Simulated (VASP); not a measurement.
# TePtS in VASP: single point with PBE

Aim: the single point of TePtS with PBE.

Everything below comes from runs of VASP 6.6.1. Logs are shortened: lines on timing, memory, paths and dates and some standing lists are left out, and cuts for length are marked.

### 1 The cell of the first run

The cell holds a slab with vacuum, 3 atoms: a = 3.862 Å, b = 3.862 Å, c = 30.576 Å, α = 90.00°, β = 90.00°, γ = 120.00°.

### 2 Single point, PBE, non-collinear spin, zero start, spin-orbit coupling

INCAR

```
SYSTEM = TePtS
  PREC = Accurate
  ENCUT = 520
  EDIFF = 1E-7
  ISMEAR = -1
  SIGMA = 0.02
  LREAL = .False.
  LASPH = .True.
  NELM = 150
  ALGO = Normal
  ISIF = 2
  LWAVE = .False.
  LCHARG = .False.
  LNONCOLLINEAR = .True.
  MAGMOM = 0 0 0 0 0 0 0 0 0
  LORBIT = 11
  LSORBIT = .True.
  GGA_COMPAT = .False.
  LORBMOM = .True.
  LMAXMIX = 4
  LDIPOL = .True.
  IDIPOL = 3
  DIPOL = 0.5 0.5 0.294
  GGA = PE
  NBANDS = 35
```

KPOINTS

```
regular mesh
0
Gamma
  6 6 1
  0 0 0
```

POSCAR

```
TePtS
1.0
    3.8619408719      0.0000000000      0.0000000000
   -1.9309704359      3.3445389030      0.0000000000
    0.0000000000      0.0000000000     30.5757022432
Pt S Te
1 1 1
Direct
    0.3333333333      0.6666666667      0.2940919642
    0.6666666667      0.3333333333      0.3376786564
    0.6666666667      0.3333333333      0.2512835047
```

Potentials or basis: VASP PAW PBE potentials, release 64 (Pt, S, Te).

On the command line:

```console
$ cat potpaw_PBE.64/Pt/POTCAR potpaw_PBE.64/S/POTCAR potpaw_PBE.64/Te/POTCAR > POTCAR
$ mpirun -np 1 vasp_ncl > vasp.out
```

OUTCAR:

```text
SYSTEM = TePtS
   PREC = Accurate
   ENCUT = 520
   EDIFF = 1E-7
   ISMEAR = -1
   LREAL = .False.
   LASPH = .True.
   NELM = 150
   ISIF = 2
   LNONCOLLINEAR = .True.
   LORBIT = 11
   LSORBIT = .True.
   GGA = PE

 ion  position               nearest neighbor table
   1  0.333  0.667  0.294-   3 2.59   3 2.59   3 2.59   2 2.60   2 2.60   2 2.60
   2  0.667  0.333  0.338-   1 2.60   1 2.60   1 2.60   3 2.64
   3  0.667  0.333  0.251-   1 2.59   1 2.59   1 2.59   2 2.64

  LATTYP: Found a hexagonal cell.
 ALAT       =     3.8619408719
 C/A-ratio  =     7.9171854923

  Lattice vectors:

 A1 = (   3.8619408719,   0.0000000000,   0.0000000000)
 A2 = (  -1.9309704359,   3.3445389030,   0.0000000000)
 A3 = (   0.0000000000,   0.0000000000,  30.5757022432)

Analysis of symmetry for initial positions (statically):
=====================================================================
 Subroutine PRICEL returns:
 Original cell was already a primitive cell.

 Routine SETGRP: Setting up the symmetry group for a
 hexagonal supercell.

 Subroutine GETGRP returns: Found  6 space group operations
 (whereof  6 operations were pure point group operations)
 out of a pool of 24 trial point group operations.

The static configuration has the point symmetry C_3v.

Analysis of symmetry for dynamics (positions and initial velocities):
=====================================================================
 Subroutine PRICEL returns:
 Original cell was already a primitive cell.

 Routine SETGRP: Setting up the symmetry group for a
 hexagonal supercell.

 Subroutine GETGRP returns: Found  6 space group operations
 (whereof  6 operations were pure point group operations)
 out of a pool of 24 trial point group operations.

The dynamic configuration has the point symmetry C_3v.

Analysis of structural, dynamic, and magnetic symmetry:
=====================================================================
 Subroutine PRICEL returns:
 Original cell was already a primitive cell.

 Routine SETGRP: Setting up the symmetry group for a
 hexagonal supercell.

 Subroutine GETGRP returns: Found  6 space group operations
 (whereof  6 operations were pure point group operations)
 out of a pool of 24 trial point group operations.

The overall configuration has the point symmetry C_3v.

 Subroutine INISYM returns: Found  6 space group operations
 (whereof  6 operations are pure point group operations),
 and found     1 'primitive' translations

----------------------------------------------------------------------------------------

                                     Primitive cell

  volume of cell :     394.9284

  direct lattice vectors                    reciprocal lattice vectors
     3.861940872  0.000000000  0.000000000     0.258937160  0.149497439  0.000000000
    -1.930970436  3.344538903  0.000000000     0.000000000  0.298994878  0.000000000
     0.000000000  0.000000000 30.575702243     0.000000000  0.000000000  0.032705708

  length of vectors
     3.861940872  3.861940872 30.575702243     0.298994878  0.298994878  0.032705708

  position of ions in fractional coordinates (direct lattice)
     0.333333333  0.666666667  0.294091964
     0.666666667  0.333333333  0.337678656
     0.666666667  0.333333333  0.251283505

  ion indices of the primitive-cell ions
   primitive index   ion index
                 1           1
                 2           2
                 3           3

----------------------------------------------------------------------------------------

 KPOINTS: regular mesh

Automatic generation of k-mesh.
 Grid dimensions read from file:
 generate k-points for:    6    6    1

 Generating k-lattice:

  Cartesian coordinates                     Fractional coordinates (reciprocal lattice)
     0.043156193  0.024916240  0.000000000     0.166666667  0.000000000  0.000000000
     0.000000000  0.049832480  0.000000000     0.000000000  0.166666667  0.000000000
     0.000000000  0.000000000  0.032705708     0.000000000  0.000000000  1.000000000
[... 89 lines left out ...]
  ext. energy  EPLUGINS =         0.00000000
  ---------------------------------------------------
  free energy    TOTEN  =       -13.48638674 eV

  energy without entropy =      -13.48634857  energy(sigma->0) =      -13.48636765

 E-fermi :  -2.2095     XC(G=0):  -2.1856

 val. band max:       -2.3345668974   @ k =   0.0000   0.0000   0.0000
 cond. band min:      -2.0555303426   @ k =  -0.1667  -0.0000   0.0000
 fundamental gap:      0.2790365548
 Fermi energy:        -2.2095360206

 k-point     1 :       0.0000    0.0000    0.0000
  band No.  band energies     occupation
      1     -16.9904      1.00000
      2     -16.9904      1.00000
      3     -14.3079      1.00000
      4     -14.3079      1.00000
      5      -8.4882      1.00000
      6      -8.4882      1.00000
[... 359 lines left out ...]
     33       4.7861      0.00000
     34       4.7877      0.00000
 [bands above 34 left out]

------------------------ aborting loop because EDIFF is reached ----------------------------------------

 vacuum level on the upper side and lower side of the slab       (xc-potential included)         0.850        -0.852

  FORCE on cell =-STRESS in cart. coord.  units (eV):
  Direction    XX          YY          ZZ          XY          YZ          ZX
  --------------------------------------------------------------------------------------
  -------------------------------------------------------------------------------------
  Total        0.9763346      0.9763346      0.8101636      0.0000000      0.0000000      0.0000000
  in kB        3.9608734      3.9608734      3.2867373      0.0000000      0.0000000      0.0000000
  external PRESSURE =       3.7361614 kB  Pullay stress =       0.0000000 kB

 VOLUME and BASIS-vectors are now :
 -----------------------------------------------------------------------------
  energy-cutoff  :      520.00
  volume of cell :      394.93
      direct lattice vectors                 reciprocal lattice vectors
     3.861940872  0.000000000  0.000000000     0.258937160  0.149497439  0.000000000
    -1.930970436  3.344538903  0.000000000     0.000000000  0.298994878  0.000000000
     0.000000000  0.000000000 30.575702243     0.000000000  0.000000000  0.032705708

 POSITION                                       TOTAL-FORCE (eV/Angst)
 -----------------------------------------------------------------------------------
     -0.00000      2.22969      8.99207        -0.000000      0.000000      0.358462
      1.93097      1.11485     10.32476        -0.000000     -0.000000      0.135704
      1.93097      1.11485      7.68317         0.000000     -0.000000     -0.494165
 -----------------------------------------------------------------------------------
    total drift:                                0.000000     -0.000000      0.000209

  FREE ENERGIE OF THE ION-ELECTRON SYSTEM (eV)
  ---------------------------------------------------
  free  energy   TOTEN  =       -13.4863867431 eV

  energy  without entropy=      -13.4863485658  energy(sigma->0) =      -13.48636765

 vacuum level on the upper side and lower side of the slab         2.865         1.133

 orbital moment (x)

 # of ion     p       d       tot
 ----------------------------------------
  1        -0.000   0.000   0.000
  2        -0.000   0.000  -0.000
  3        -0.000   0.000  -0.000
 ----------------------------------------
           -0.000   0.000   0.000

 orbital moment (y)

 # of ion     p       d       tot
 ----------------------------------------
  1         0.000  -0.000  -0.000
  2        -0.000   0.000  -0.000
  3         0.000   0.000   0.000
 ----------------------------------------
            0.000  -0.000  -0.000

 orbital moment (z)

 # of ion     p       d       tot
 ----------------------------------------
  1         0.000   0.000   0.000
  2         0.000   0.000   0.000
  3         0.000   0.000   0.000
 ----------------------------------------
            0.000   0.000   0.000

 Spin-Orbit-Coupling matrix elements

 Ion:    1  E_soc:     -0.6968043
 l=   1
     0.0000000    -0.0302976    -0.0300599
    -0.0302976     0.0000000    -0.0302976
    -0.0300599    -0.0302976     0.0000000
 l=   2
     0.0000000    -0.0205776     0.0000000    -0.0205776    -0.0495242
    -0.0205776     0.0000000    -0.0537660    -0.0183806    -0.0205776
     0.0000000    -0.0537660     0.0000000    -0.0537660     0.0000000
    -0.0205776    -0.0183806    -0.0537660     0.0000000    -0.0205776
    -0.0495242    -0.0205776     0.0000000    -0.0205776     0.0000000
 l=   3
     0.0000000     0.0000000     0.0000000     0.0000000     0.0000000     0.0000000     0.0000000
     0.0000000     0.0000000     0.0000000     0.0000000     0.0000000     0.0000000     0.0000000
     0.0000000     0.0000000     0.0000000     0.0000000     0.0000000     0.0000000     0.0000000
     0.0000000     0.0000000     0.0000000     0.0000000     0.0000000     0.0000000     0.0000000
[... 29 lines left out ...]
 l=   2
     0.0000000    -0.0000449     0.0000000    -0.0000449    -0.0004261
    -0.0000449     0.0000000    -0.0003293    -0.0000514    -0.0000449
     0.0000000    -0.0003293     0.0000000    -0.0003293     0.0000000
    -0.0000449    -0.0000514    -0.0003293     0.0000000    -0.0000449
    -0.0004261    -0.0000449     0.0000000    -0.0000449     0.0000000
 l=   3
     0.0000000     0.0000000     0.0000000     0.0000000     0.0000000     0.0000000     0.0000000
     0.0000000     0.0000000     0.0000000     0.0000000     0.0000000     0.0000000     0.0000000
     0.0000000     0.0000000     0.0000000     0.0000000     0.0000000     0.0000000     0.0000000
     0.0000000     0.0000000     0.0000000     0.0000000     0.0000000     0.0000000     0.0000000
     0.0000000     0.0000000     0.0000000     0.0000000     0.0000000     0.0000000     0.0000000
     0.0000000     0.0000000     0.0000000     0.0000000     0.0000000     0.0000000     0.0000000
     0.0000000     0.0000000     0.0000000     0.0000000     0.0000000     0.0000000     0.0000000

 total charge

# of ion       s       p       d       tot
------------------------------------------
    1        0.632   0.612   8.121   9.366
    2        1.376   2.209   0.000   3.585
    3        1.381   1.848   0.106   3.335
--------------------------------------------------
tot          3.389   4.670   8.227  16.286

 magnetization (x)

# of ion       s       p       d       tot
------------------------------------------
    1        0.000   0.000   0.000   0.000
    2        0.000   0.000   0.000   0.000
    3        0.000   0.000   0.000   0.000
--------------------------------------------------
tot          0.000   0.000   0.000   0.000

 magnetization (y)

# of ion       s       p       d       tot
------------------------------------------
    1        0.000   0.000   0.000   0.000
    2        0.000   0.000   0.000   0.000
    3        0.000   0.000   0.000   0.000
--------------------------------------------------
tot          0.000   0.000   0.000   0.000

 magnetization (z)

# of ion       s       p       d       tot
------------------------------------------
    1        0.000   0.000   0.000   0.000
    2       -0.000   0.000   0.000  -0.000
    3        0.000  -0.000  -0.000  -0.000
--------------------------------------------------
tot         -0.000  -0.000   0.000  -0.000
```

Wall time 13 min (1 thread of Intel Xeon Platinum 8488C (Sapphire Rapids), shared host); peak memory 1.4 GiB.

Results:

```
Free energy                                           : -13.4864 eV
Largest force                                         : 0.494 eV/Å
Net moment                                            : 0.00 μB per cell
Valence electrons inside the program's atomic spheres : Pt 9.37; S 3.58; Te 3.33
```

Forces in eV/Å, atoms in the order of the input:
```
Pt   0.000  0.000  0.358
S    0.000  0.000  0.136
Te   0.000  0.000 -0.494
```

Moments on the atoms (μB; x, y, z):
```
Pt  0.00 0.00 0.00
S   0.00 0.00 0.00
Te  0.00 0.00 0.00
```
